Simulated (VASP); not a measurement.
Here is a VASP 6.6.1 calculation.

INCAR

```
SYSTEM = MnGe
  ALGO = Normal
  EDIFF = 1E-6
  ENCUT = 520
  GGA = PS
  ISIF = 2
  ISMEAR = 0
  ISPIN = 2
  KPAR = 4
  LASPH = .True.
  LCHARG = .False.
  LMAXMIX = 4
  LORBIT = 11
  LREAL = .False.
  LWAVE = .False.
  MAGMOM = 2.1 2.1 2.1 2.1 0 0 0 0
  NBANDS = 68
  NELM = 150
  PREC = Accurate
  SIGMA = 0.1
```

Contents of KPOINTS:

```
k-points
0
Gamma
  8 8 8
  0 0 0
```

The input POSCAR:

```
MnGe
1.0
    4.8307267684      0.0000000000      0.0000000000
    0.0000000000      4.8307267684      0.0000000000
    0.0000000000      0.0000000000      4.8307267684
Mn Ge
4 4
Direct
    0.6340318939      0.1340318939      0.3659681061
    0.1340318939      0.3659681061      0.6340318939
    0.3659681061      0.6340318939      0.1340318939
    0.8659681061      0.8659681061      0.8659681061
    0.3421330806      0.8421330806      0.6578669194
    0.8421330806      0.6578669194      0.3421330806
    0.6578669194      0.3421330806      0.8421330806
    0.1578669194      0.1578669194      0.1578669194
```

Potentials or basis: VASP PAW PBE potentials, release 64 (Mn_pv, Ge_d).

Command:

```console
$ cat potpaw_PBE.64/Mn_pv/POTCAR potpaw_PBE.64/Ge_d/POTCAR > POTCAR
$ mpirun -np 4 vasp_std > vasp.out
```

(1) What does it give for the site moments?

(2) Estimate the largest force.

(3) Predict the pressure.

Results:

(1) Mn +2.22; Ge -0.14 μB.

(2) 0.007 eV/Å.

(3) -11.8 GPa.

Caveat: the cell stands under tension; the PAW data sets were made with another functional, which shifts forces and pressure a little.

Run time: the PBEsol single point behind this (8 atoms in its input) needed 4.4 min on 4 MPI ranks of Intel Xeon Platinum 8375C (Ice Lake). The host was shared with other jobs, which can slow a run.
